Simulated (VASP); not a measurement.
Here is a VASP 6.6.1 calculation.

File INCAR:

```
PREC     = Accurate       # precision mode
ENCUT    = 500            # plane-wave cutoff, eV
EDIFF    = 1E-6           # SCF threshold, eV
ISMEAR   = -1             # smearing method
SIGMA    = 0.05           # smearing width, eV
LREAL    = F              # projectors in reciprocal space
LASPH    = T              # aspherical terms in the spheres
NELM     = 120            # most SCF steps
ALGO     = Normal         # electronic algorithm
ISIF     = 2              # what is computed and relaxed
LWAVE    = F              # write WAVECAR
LCHARG   = F              # write CHGCAR
GGA      = PE             # functional
NBANDS   = 19             # bands
GGA_COMPAT= F
```

File KPOINTS:

```
regular mesh
0
Gamma
  9 9 9
```

POSCAR

```
Na2Pd
1.0
    0.0000000000      2.9103375828      2.9103375828
    2.9103375828      0.0000000000      2.9103375828
    2.9103375828      2.9103375828      0.0000000000
Pd Na
1 2
Direct
    0.0000000000      0.0000000000      0.0000000000
    0.2500000000      0.2500000000      0.2500000000
    0.7500000000      0.7500000000      0.7500000000
```

Potentials or basis: VASP PAW PBE potentials, release 64 (Pd, Na_pv).

Run with:

```bash
$ cat potpaw_PBE.64/Pd/POTCAR potpaw_PBE.64/Na_pv/POTCAR > POTCAR
$ mpirun -np 1 vasp_std > vasp.out
```

(1) Predict the pressure.

(2) What does it give for the band gap on the k mesh?

Results:

(1) 27.9 GPa.

(2) zero (bands 12 and 13 overlap by 0.51 eV).

Caveat: the cell stands under pressure.

Run time: the PBE single point behind this (3 atoms in its input) needed 36 s of wall time on one MPI rank of Intel Xeon 8481C. The host was shared with other jobs.
